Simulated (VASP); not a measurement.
# Mn (P6_3/mmc) in VASP: relaxation of shape and atoms at fixed volume with PBE

Aim: the relaxation of shape and atoms at fixed volume of Mn with PBE.

Program: VASP 6.6.1. These are calculated values, not measurements. Logs are shortened: lines on timing, memory, paths and dates and some standing lists are left out, and cuts for length are marked.

## Step 1: The cell of the first run

Symmetry: P6_3/mmc, No. 194, hexagonal system. The conventional cell has a = 2.561 Å, b = 2.561 Å, c = 4.145 Å, α = 90.00°, β = 90.00°, γ = 120.00°. Mn (site symmetry -6m2) has 12 Mn at 2.55 to 2.56 Å within 3.4 Å.

This isn't the form of Mn at room conditions, which is a 58-atom cubic cell.

## Step 2: Relaxation of shape and atoms at fixed volume, PBE (11.78 Å³/atom)

INCAR

```
  ALGO = Fast
  EDIFF = 1E-7
  EDIFFG = -0.01
  ENCUT = 600
  GGA = PE
  IBRION = 2
  ISIF = 4
  ISMEAR = 0
  LASPH = T
  LCHARG = F
  LREAL = F
  LWAVE = F
  NELM = 80
  NSW = 50
  PREC = Accurate
  SIGMA = 0.1
```

KPOINTS

```
k-points
0
Gamma
  21 21 10
```

POSCAR

```
Mn
1.0
    2.5613581070      0.0000000000      0.0000000000
   -1.2806790535      2.2182011888      0.0000000000
    0.0000000000      0.0000000000      4.1451945996
Mn
2
Direct
    0.6666666667      0.3333333333      0.7500000000
    0.3333333333      0.6666666667      0.2500000000
```

Potentials or basis: VASP PAW PBE potentials, release 64 (Mn_pv).

Started as:

```
> cat potpaw_PBE.64/Mn_pv/POTCAR > POTCAR
> mpirun -np 1 vasp_std > vasp.out
```

OUTCAR:

```text
EDIFF = 1E-7
   EDIFFG = -0.01
   ENCUT = 600
   GGA = PE
   IBRION = 2
   ISIF = 4
   ISMEAR = 0
   LASPH = T
   LREAL = F
   NELM = 80
   NSW = 50
   PREC = Accurate

 ion  position               nearest neighbor table
   1  0.667  0.333  0.750-   2 2.55   2 2.55   2 2.55   2 2.55   2 2.55   2 2.55
   2  0.333  0.667  0.250-   1 2.55   1 2.55   1 2.55   1 2.55   1 2.55   1 2.55

  LATTYP: Found a hexagonal cell.
 ALAT       =     2.5613581070
 C/A-ratio  =     1.6183580844

  Lattice vectors:

 A1 = (   2.5613581070,   0.0000000000,   0.0000000000)
 A2 = (  -1.2806790535,   2.2182011888,   0.0000000000)
 A3 = (   0.0000000000,   0.0000000000,   4.1451945996)

Analysis of symmetry for initial positions (statically):
=====================================================================
 Subroutine PRICEL returns:
 Original cell was already a primitive cell.

 Routine SETGRP: Setting up the symmetry group for a
 hexagonal supercell.

 Subroutine GETGRP returns: Found 24 space group operations
 (whereof 12 operations were pure point group operations)
 out of a pool of 24 trial point group operations.

The static configuration has the point symmetry D_3d.
 The point group associated with its full space group is D_6h.

Analysis of symmetry for dynamics (positions and initial velocities):
=====================================================================
 Subroutine PRICEL returns:
 Original cell was already a primitive cell.

 Routine SETGRP: Setting up the symmetry group for a
 hexagonal supercell.

 Subroutine GETGRP returns: Found 24 space group operations
 (whereof 12 operations were pure point group operations)
 out of a pool of 24 trial point group operations.

The dynamic configuration has the point symmetry D_3d.
 The point group associated with its full space group is D_6h.

 Subroutine INISYM returns: Found 24 space group operations
 (whereof 12 operations are pure point group operations),
 and found     1 'primitive' translations

----------------------------------------------------------------------------------------

                                     Primitive cell

  volume of cell :      23.5514

[... 146 lines left out ...]
  Total       -3.1762919     -3.1762919     -3.2118155     -0.0000000     -0.0000000      0.0000000
  in kB     -216.0801293   -216.0801293   -218.4967666     -0.0000000     -0.0000000      0.0000000
  external PRESSURE =    -216.8856751 kB  Pullay stress =       0.0000000 kB

 VOLUME and BASIS-vectors are now :
 -----------------------------------------------------------------------------
  energy-cutoff  :      600.00
  volume of cell :       23.55
      direct lattice vectors                 reciprocal lattice vectors
     2.561358107  0.000000000  0.000000000     0.390417879  0.225407868  0.000000000
    -1.280679054  2.218201189  0.000000000     0.000000000  0.450815735  0.000000000
     0.000000000  0.000000000  4.145194600     0.000000000  0.000000000  0.241243198

 POSITION                                       TOTAL-FORCE (eV/Angst)
 -----------------------------------------------------------------------------------
      1.28068      0.73940      3.10890        -0.000000     -0.000000      0.000000
     -0.00000      1.47880      1.03630         0.000000      0.000000      0.000000
 -----------------------------------------------------------------------------------
    total drift:                               -0.000000      0.000000     -0.000000

  FREE ENERGIE OF THE ION-ELECTRON SYSTEM (eV)
  ---------------------------------------------------
  free  energy   TOTEN  =       -17.7366725832 eV

  energy  without entropy=      -17.7201444913  energy(sigma->0) =      -17.72840854

--------------------------------------- Ionic step        2  -------------------------------------------

 number of electron      25.9999983 magnetization

 Free energy of the ion-electron system (eV)
  ---------------------------------------------------
  ext. energy  EPLUGINS =         0.00000000
  ---------------------------------------------------
  free energy    TOTEN  =       -17.73668372 eV

  energy without entropy =      -17.72012539  energy(sigma->0) =      -17.72840455

 E-fermi :   9.1259     XC(G=0): -13.4749

 val. band max:        9.1243348961   @ k =   0.2381   0.1429   0.5000
 cond. band min:       9.1267845987   @ k =   0.2857   0.2381   0.5000
 fundamental gap:      0.0024497026
 Fermi energy:         9.1258783233

 k-point     1 :       0.0000    0.0000    0.0000
  band No.  band energies     occupation
      1     -39.0108      2.00000
      2     -38.5253      2.00000
      3     -38.5253      2.00000
      4     -38.4462      2.00000
      5     -38.4462      2.00000
      6     -38.4379      2.00000
[... 457 lines left out ...]
      4     -38.5794      2.00000
      5     -38.4938      2.00000
      6     -38.4840      2.00000
[... 9 lines left out ...]
     16       9.8812      0.00000
     17      10.7116      0.00000

 [... further k-points ...]

------------------------ aborting loop because EDIFF is reached ----------------------------------------

  FORCE on cell =-STRESS in cart. coord.  units (eV):
  Direction    XX          YY          ZZ          XY          YZ          ZX
  --------------------------------------------------------------------------------------
  -------------------------------------------------------------------------------------
  Total       -3.1950289     -3.1950289     -3.1986102     -0.0000000      0.0000000      0.0000000
  in kB     -217.3547912   -217.3547912   -217.5984250     -0.0000000      0.0000000      0.0000000
  external PRESSURE =    -217.4360025 kB  Pullay stress =       0.0000000 kB

 VOLUME and BASIS-vectors are now :
 -----------------------------------------------------------------------------
  energy-cutoff  :      600.00
  volume of cell :       23.55
      direct lattice vectors                 reciprocal lattice vectors
     2.562089905  0.000000000  0.000000000     0.390306366  0.225343485  0.000000000
    -1.281044953  2.218834945 -0.000000000     0.000000000  0.450686971  0.000000000
     0.000000000 -0.000000000  4.142826991     0.000000000  0.000000000  0.241381067

 POSITION                                       TOTAL-FORCE (eV/Angst)
 -----------------------------------------------------------------------------------
      1.28104      0.73961      3.10712        -0.000000      0.000000      0.000000
     -0.00000      1.47922      1.03571         0.000000     -0.000000      0.000000
 -----------------------------------------------------------------------------------
    total drift:                               -0.000000      0.000000     -0.000000

  FREE ENERGIE OF THE ION-ELECTRON SYSTEM (eV)
  ---------------------------------------------------
  free  energy   TOTEN  =       -17.7366837200 eV

  energy  without entropy=      -17.7201253880  energy(sigma->0) =      -17.72840455

 reached required accuracy - stopping structural energy minimisation
```

OSZICAR:

```text
N       E                     dE             d eps       ncg     rms          rms(c)
DAV:   1     0.256974303400E+03    0.25697E+03   -0.17800E+04  9816   0.232E+03
DAV:   2    -0.106435689865E+02   -0.26762E+03   -0.26477E+03  9908   0.542E+02
[... 17 lines left out ...]
DAV:   1    -0.177368558793E+02   -0.18330E-03   -0.44453E-03 10684   0.655E-01    0.105E-01
RMM:   2    -0.177367036319E+02    0.15225E-03   -0.13142E-04 10288   0.147E-01    0.369E-02
RMM:   3    -0.177366830911E+02    0.20541E-04   -0.55244E-05  9937   0.617E-02    0.446E-03
RMM:   4    -0.177366831788E+02   -0.87671E-07   -0.81715E-06 10950   0.279E-02    0.260E-03
RMM:   5    -0.177366834905E+02   -0.31170E-06   -0.14729E-06  9899   0.132E-02    0.138E-03
RMM:   6    -0.177366837474E+02   -0.25694E-06   -0.43235E-07  7227   0.744E-03    0.528E-04
RMM:   7    -0.177366837200E+02    0.27397E-07   -0.74034E-08  5420   0.358E-03
   2 F= -.17736684E+02 E0= -.17728405E+02  d E =-.111368E-04
```

Wall time 1.9 min (1 thread of Intel Xeon Platinum 8488C (Sapphire Rapids), shared host); peak memory 0.23 GiB.

Results:

| Quantity | Value |
| --- | --- |
| Free energy | -17.7367 eV |
| Energy gained by relaxing | 0.0 meV/atom |
| Ionic steps | 2 |
| Pressure after relaxing | -21.7 GPa |
| Band gap on the k mesh | zero (bands 13 and 14 overlap by 1.89 eV) |

Final structure:
```yaml
crystal:
  lattice:
    - [2.56209, 0.00000, 0.00000]
    - [-1.28104, 2.21883, 0.00000]
    - [0.00000, 0.00000, 4.14283]
  atoms:
    - { symbol: Mn, position: [0.66667, 0.33333, 0.75000] }
    - { symbol: Mn, position: [0.33333, 0.66667, 0.25000] }
```

Levels at points of the mesh, in eV from the Fermi level:
```
           k point  band 11  band 12  band 13  band 14  band 15  band 16
(0.00, 0.00, 0.00)    -0.81    -0.41    -0.41     0.05     0.05     0.64
(0.00, 0.00, 0.50)    -0.89    -0.89    -0.89    -0.89     1.04     1.04
```

Caveat: the run has no spin polarisation. Spin polarisation is off, so any magnetic state and its effect on volume and gap are missing.
